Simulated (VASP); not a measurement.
Input of a VASP 6.6.1 run:

Contents of INCAR:

```
PREC     = Accurate       # precision mode
ENCUT    = 520            # plane-wave cutoff, eV
EDIFF    = 1E-8           # SCF threshold, eV
ISMEAR   = -1             # smearing method
SIGMA    = 0.02           # smearing width, eV
LREAL    = Auto         
LASPH    = True           # aspherical terms in the spheres
NELM     = 80             # most SCF steps
ALGO     = Normal         # electronic algorithm
ISIF     = 2              # what is computed and relaxed
LWAVE    = False          # write WAVECAR
LCHARG   = False          # write CHGCAR
GGA      = PE             # functional
LEFG     = True         
NBANDS   = 73             # bands
```

File KPOINTS:

```
regular mesh
0
Gamma
  6 6 3
```

Contents of POSCAR:

```
La2O3
1.0
    7.3818640000     -1.8990480000      0.0000000000
    7.3818640000      1.8990480000      0.0000000000
   -1.6500300000      0.0000000000      9.0754960000
La O
6 9
Direct
    0.3095680000      0.3095680000      0.8616630000
    0.6344860000      0.6344860000      0.4925260000
    0.6904320000      0.6904320000      0.1383370000
    0.0329520000      0.0329520000      0.8120110000
    0.3655140000      0.3655140000      0.5074740000
    0.9670480000      0.9670480000      0.1879890000
    0.2002990000      0.2002990000      0.6272990000
    0.1281210000      0.1281210000      0.2863470000
    0.5258410000      0.5258410000      0.6566500000
    0.1759280000      0.1759280000      0.9748510000
    0.8240720000      0.8240720000      0.0251490000
    0.7997010000      0.7997010000      0.3727010000
    0.4741590000      0.4741590000      0.3433500000
    0.8718790000      0.8718790000      0.7136530000
    0.5000000000      0.5000000000      0.0000000000
```

Potentials or basis: VASP PAW PBE potentials, release 64 (La, O).

Command:

```sh
$ cat potpaw_PBE.64/La/POTCAR potpaw_PBE.64/O/POTCAR > POTCAR
$ mpirun -np 1 vasp_std > vasp.out
```

Problem. What does it give for the band gap on the k mesh?

Solution. 3.45 eV (least direct gap 3.65 eV).

Problem. Estimate the largest force.

Solution. 0.027 eV/Å.

Problem. Estimate the pressure.

Solution. 0.0 GPa.

Forces in eV/Å, atoms in the order of the input:
```
La  -0.026  0.000  0.001
La  -0.023  0.000  0.015
La   0.026  0.000 -0.001
La  -0.001  0.000  0.014
La   0.023  0.000 -0.015
La   0.001  0.000 -0.014
O   -0.016  0.000  0.020
O    0.014  0.000  0.009
O    0.001  0.000 -0.001
O   -0.004  0.000 -0.002
O    0.004  0.000  0.002
O    0.016  0.000 -0.020
O   -0.001  0.000  0.001
O   -0.014  0.000 -0.009
O    0.000  0.000  0.000
```

Caveat: without QUAD_EFG the Cq values of the log hold for a quadrupole moment of 1 mb, not for the nuclei; spin-orbit coupling is left out, which moves the levels of the heavy elements. A k mesh can miss the band edges.

Timing: the VASP run behind this (15 atoms in its input) took 2.3 h on one MPI rank of virtual AMD Turin. The host was shared with other jobs.
